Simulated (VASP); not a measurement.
Here is a VASP 6.6.1 calculation.

Contents of INCAR:

```
SYSTEM = Ta2N
ALGO = Normal
EDIFF = 1E-7
ENCUT = 520
GGA = PS
ISIF = 2
ISMEAR = 0
LASPH = .True.
LCHARG = .False.
LREAL = .False.
LWAVE = .False.
NBANDS = 20
NELM = 100
PREC = Accurate
SIGMA = 0.15
```

KPOINTS

```
k-points
0
Gamma
  15 15 8
  0 0 0
```

The input POSCAR:

```
Ta2N
1.0
    3.0782595490     -0.1616086263      0.0000000000
   -1.6790869503      2.7466552820      0.0000000000
    0.0000000000      0.0000000000      4.8239329370
Ta N
2 1
Direct
    0.6666666667      0.3333333333      0.7463700642
    0.3333333333      0.6666666667      0.2536299358
    0.0000000000      0.0000000000      0.0000000000
```

Potentials or basis: VASP PAW PBE potentials, release 64 (Ta_pv, N).

The run is started by

```sh
$ cat potpaw_PBE.64/Ta_pv/POTCAR potpaw_PBE.64/N/POTCAR > POTCAR
$ mpirun -np 1 vasp_std > vasp.out
```

**Question.** Estimate the pressure.

**Answer.** 3.5 GPa.

**Question.** Predict the band gap on the k mesh.

**Answer.** Zero (an odd number of electrons rules out a gap without spin polarisation).

Stress tensor (GPa, compression positive):
```
 3.77 16.46 -6.30
16.46  3.58 -0.76
-6.30 -0.76  3.21
```

Caveat: the cell differs from its parent crystal (engineering shear strain xy -0.1050, normal strain along z +0.0000); the cell stands under pressure; the PAW data sets were made with another functional, which shifts forces and pressure a little; spin-orbit coupling is left out, which moves the levels of the heavy elements.

Time and hardware: the PBEsol single point behind this (3 atoms in its input) took 3.5 min of wall time on one MPI rank of Intel Xeon 6975P-C (Granite Rapids). The host was shared with other jobs, which can slow a run.
